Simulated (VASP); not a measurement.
Here is a VASP 6.6.1 calculation.

File POSCAR:

```
Si
1.0
    0.0000000000      0.0000000000     -4.9875981478
    2.6290009032     -4.5535631373      0.0000000000
   -5.2580018062     -0.0000000001      0.0000000000
Si
8
Direct
    0.4699254039      0.5000000000      0.5000000000
    0.0000000000      0.5000000000      0.5000000000
    0.5000000000      0.0000000000      0.5000000000
    0.0000000000      0.0000000000      0.5000000000
    0.5000000000      0.5000000000      0.0000000000
    0.0000000000      0.5000000000      0.0000000000
    0.5000000000      0.0000000000      0.0000000000
    0.0000000000      0.0000000000      0.0000000000
```

Contents of INCAR.step1:

```
SYSTEM = Si
ALGO     = Normal         ! electronic algorithm
EDIFF    = 1E-4           ! SCF threshold, eV
ENCUT    = 520            ! plane-wave cutoff, eV
GGA      = PE             ! functional
ISMEAR   = 0              ! smearing method
LASPH    = .True.         ! aspherical terms in the spheres
LCHARG   = .False.        ! write CHGCAR
LREAL    = .False.        ! projectors in reciprocal space
LWAVE    = .True.         ! write WAVECAR
NBANDS   = 26             ! bands
NELM     = 60             ! most SCF steps
PREC     = Accurate       ! precision mode
SIGMA    = 0.15           ! smearing width, eV
```

INCAR.step2

```
SYSTEM = Si
ALGO     = Normal         ! electronic algorithm
EDIFF    = 1E-6           ! SCF threshold, eV
ENCUT    = 520            ! plane-wave cutoff, eV
ISIF     = 2              ! what is computed and relaxed
ISMEAR   = 0              ! smearing method
ISTART   = 1            
LASPH    = .True.         ! aspherical terms in the spheres
LCHARG   = .False.        ! write CHGCAR
LMIXTAU  = .True.       
LREAL    = .False.        ! projectors in reciprocal space
LWAVE    = .False.        ! write WAVECAR
METAGGA  = R2SCAN         ! meta-GGA
NBANDS   = 26             ! bands
NELM     = 60             ! most SCF steps
PREC     = Accurate       ! precision mode
SIGMA    = 0.15           ! smearing width, eV
```

File KPOINTS:

```
k-points
0
Gamma
  12 12 12
  0 0 0
```

Potentials or basis: VASP PAW PBE potentials, release 64 (Si).

Run with:

```bash
$ cat potpaw_PBE.64/Si/POTCAR > POTCAR
$ cp INCAR.step1 INCAR
$ mpirun -np 1 vasp_std > vasp.out
$ cp INCAR.step2 INCAR
$ mpirun -np 1 vasp_std > vasp.out
```

(1) Predict the largest force.

(2) Predict the pressure.

(3) What does it give for the band gap on the k mesh?

## Answers

(1) 1.070 eV/Å.

(2) 0.3 GPa.

(3) zero (bands 16 and 17 overlap by 3.45 eV).

Caveat: the cell differs from its parent crystal (atom 1 (Si) moved +0.150 Å towards its neighbour atom 2 (Si) at 2.494 Å); the PAW data sets were made with another functional, which shifts forces and pressure a little.

The r2SCAN single point behind this (8 atoms in its input) took 17 min of wall time on one MPI rank of Intel Xeon Platinum 8259CL (Skylake/Cascade Lake). The host was shared, so the time is rough.
